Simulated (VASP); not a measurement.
# Re (Im-3m) in VASP: single point with LDA

Aim: the single point of Re with LDA.

Everything below comes from runs of VASP 6.6.1. Logs are shortened: lines on timing, memory, paths and dates and some standing lists are left out, and cuts for length are marked.

**1. The cell of the first run**

It takes space group Im-3m (No. 229, cubic). The conventional cell has a = 3.070 Å, b = 3.070 Å, c = 3.070 Å, α = 90.00°, β = 90.00°, γ = 90.00°. Re (site symmetry m-3m) has 14 Re at 2.66 to 3.07 Å within 3.5 Å.

This isn't the form of Re at room conditions, which is hcp.

**2. Single point, LDA**

INCAR

```
ALGO = Normal
EDIFF = 1E-6
ENCUT = 600
GGA = CA
GGA_COMPAT = F
ISIF = 2
ISMEAR = 0
LASPH = T
LCHARG = F
LREAL = F
LWAVE = F
NBANDS = 10
NELM = 120
PREC = Accurate
SIGMA = 0.1
```

KPOINTS

```
k-points
0
Gamma
  18 18 18
```

POSCAR

```
Re
1.0
   -1.5347653159      1.5347653159      1.5347653159
    1.5347653159     -1.5347653159      1.5347653159
    1.5347653159      1.5347653159     -1.5347653159
Re
1
Direct
    0.0000000000      0.0000000000      0.0000000000
```

Potentials or basis: VASP PAW LDA potentials, release 64 (Re).

The run is started by

```console
$ cat potpaw_LDA.64/Re/POTCAR > POTCAR
$ mpirun -np 1 vasp_std > vasp.out
```

OUTCAR:

```text
EDIFF = 1E-6
   ENCUT = 600
   GGA = CA
   ISIF = 2
   ISMEAR = 0
   LASPH = T
   LREAL = F
   NELM = 120
   PREC = Accurate

 ion  position               nearest neighbor table
   1  0.000  0.000  0.000-

  LATTYP: Found a body centered cubic cell.
 ALAT       =     3.0695306318

  Lattice vectors:

 A1 = (  -1.5347653159,   1.5347653159,   1.5347653159)
 A2 = (   1.5347653159,  -1.5347653159,   1.5347653159)
 A3 = (   1.5347653159,   1.5347653159,  -1.5347653159)

Analysis of symmetry for initial positions (statically):
=====================================================================
 Subroutine PRICEL returns:
 Original cell was already a primitive cell.

 Routine SETGRP: Setting up the symmetry group for a
 body centered cubic supercell.

 Subroutine GETGRP returns: Found 48 space group operations
 (whereof 48 operations were pure point group operations)
 out of a pool of 48 trial point group operations.

The static configuration has the point symmetry O_h .

Analysis of symmetry for dynamics (positions and initial velocities):
=====================================================================
 Subroutine PRICEL returns:
 Original cell was already a primitive cell.

 Routine SETGRP: Setting up the symmetry group for a
 body centered cubic supercell.

 Subroutine GETGRP returns: Found 48 space group operations
 (whereof 48 operations were pure point group operations)
 out of a pool of 48 trial point group operations.

The dynamic configuration has the point symmetry O_h .

 Subroutine INISYM returns: Found 48 space group operations
 (whereof 48 operations are pure point group operations),
 and found     1 'primitive' translations

----------------------------------------------------------------------------------------

                                     Primitive cell

  volume of cell :      14.4606

  direct lattice vectors                    reciprocal lattice vectors
    -1.534765316  1.534765316  1.534765316     0.000000000  0.325782708  0.325782708
     1.534765316 -1.534765316  1.534765316     0.325782708  0.000000000  0.325782708
     1.534765316  1.534765316 -1.534765316     0.325782708  0.325782708  0.000000000

  length of vectors
     2.658291505  2.658291505  2.658291505     0.460726323  0.460726323  0.460726323

  position of ions in fractional coordinates (direct lattice)
[... 80 lines left out ...]
   NSW    =      0    number of steps for IOM
   IBRION =     -1    ionic relax: 0-MD 1-quasi-New 2-CG
   NFREE  =      0    steps in history (QN), initial steepest desc. (CG)
   ISIF   =      2    stress and relaxation
   ISYM   =      2    0-nonsym 1-usesym 2-fastsym
   POTIM  = 0.5000    time-step for ionic-motion
   TEBEG  =    0.0;   TEEND  =   0.0 temperature during run
   PSTRESS=    0.0 pullay stress
   NELECT =       7.0000    total number of electrons
   NUPDOWN=      -1.0000    fix difference up-down
   EMIN   =  10.00;   EMAX   =-10.00  energy-range for DOS
   EFERMI =   0.00;   METHOD = LEGACY
   ISMEAR =     0;   SIGMA  =   0.10  broadening in eV -4-tet -1-fermi 0-gaus
   EFERMI_NEDOS =   21; number of points for ismear=-14 and -15
   IALGO  =     38    algorithm
   IMIX   =      4    mixing-type and parameters
     AMIX     =   0.40;   BMIX     =  1.00
     AMIX_MAG =   1.60;   BMIX_MAG =  1.00
  volume/ion in A,a.u.               =      14.46        97.58
  Fermi-wavevector in a.u.,A,eV,Ry     =   1.285421  2.429094 22.481019  1.652308
  Thomas-Fermi vector in A             =   2.417557
   LORBIT       =      0    0 simple, 1 ext, 2 COOP (PROOUT), +10 PAW based schemes
   GGA     = CA    functional components
   LHFCALC =     F    Hartree Fock is set to
   AEXX    =    0.0000 exact exchange contribution
   IVDW    =     0    specifies the selected vdW correction
   LEPSILON=     F    determine dielectric tensor
   LRPA    =     F    only Hartree local field effects (RPA)
 non-spin polarized calculation
 Gauss-broadening in eV      SIGMA  =   0.10
  energy-cutoff  :      600.00
  volume of cell :       14.46
 maximum number of plane-waves:       496
 NGX is ok and might be reduce to    24

 number of electron       7.0000001 magnetization

 Free energy of the ion-electron system (eV)
  ---------------------------------------------------
  ext. energy  EPLUGINS =         0.00000000
  ---------------------------------------------------
  free energy    TOTEN  =       -13.42091136 eV

  energy without entropy =      -13.41403406  energy(sigma->0) =      -13.41747271

 E-fermi :   9.0448     XC(G=0): -13.9397

 val. band max:        9.0339249174   @ k =  -0.2222   0.2778   0.1111
 cond. band min:       9.0464165036   @ k =  -0.3333   0.5000   0.0556
 fundamental gap:      0.0124915862
 Fermi energy:         9.0447921866

 k-point     1 :       0.0000    0.0000    0.0000
  band No.  band energies     occupation
      1      -1.8361      2.00000
      2       6.2108      2.00000
      3       6.2108      2.00000
      4       6.2108      2.00000
      5       9.7511      0.00000
      6       9.7511      0.00000
      7      24.6469      0.00000
      8      24.6469      0.00000
      9      24.6469      0.00000
     10      37.1895      0.00000
[... 287 lines left out ...]
 k-point    24 :       0.3889    0.1111    0.0000
  band No.  band energies     occupation
      1       1.7981      2.00000
      2       4.0664      2.00000
      3       7.4885      2.00000
      4       9.5668      0.00000
      5      10.9072      0.00000
      6      14.1794      0.00000
      7      19.4369      0.00000
      8      22.0606      0.00000
      9      26.1904      0.00000
     10      33.1018      0.00000

 [... further k-points ...]

------------------------ aborting loop because EDIFF is reached ----------------------------------------

  FORCE on cell =-STRESS in cart. coord.  units (eV):
  Direction    XX          YY          ZZ          XY          YZ          ZX
  --------------------------------------------------------------------------------------
  -------------------------------------------------------------------------------------
  Total        0.1428593      0.1428593      0.1428593      0.0000000      0.0000000      0.0000000
  in kB       15.8282616     15.8282616     15.8282616      0.0000000      0.0000000      0.0000000
  external PRESSURE =      15.8282616 kB  Pullay stress =       0.0000000 kB

 VOLUME and BASIS-vectors are now :
 -----------------------------------------------------------------------------
  energy-cutoff  :      600.00
  volume of cell :       14.46
      direct lattice vectors                 reciprocal lattice vectors
    -1.534765316  1.534765316  1.534765316     0.000000000  0.325782708  0.325782708
     1.534765316 -1.534765316  1.534765316     0.325782708  0.000000000  0.325782708
     1.534765316  1.534765316 -1.534765316     0.325782708  0.325782708  0.000000000

 POSITION                                       TOTAL-FORCE (eV/Angst)
 -----------------------------------------------------------------------------------
      0.00000      0.00000      0.00000         0.000000     -0.000000      0.000000
 -----------------------------------------------------------------------------------
    total drift:                               -0.000000      0.000000     -0.000000

  FREE ENERGIE OF THE ION-ELECTRON SYSTEM (eV)
  ---------------------------------------------------
  free  energy   TOTEN  =       -13.4209113577 eV

  energy  without entropy=      -13.4140340565  energy(sigma->0) =      -13.41747271
```

Wall time 24 s (1 thread of Intel Xeon 8481C, shared host); peak memory 0.16 GiB.

Results:

* Free energy: -13.4209 eV
* Pressure: 1.6 GPa
* Band gap on the k mesh: zero (an odd number of electrons rules out a gap without spin polarisation)

Caveat: spin-orbit coupling is left out, which moves the levels of the heavy elements.
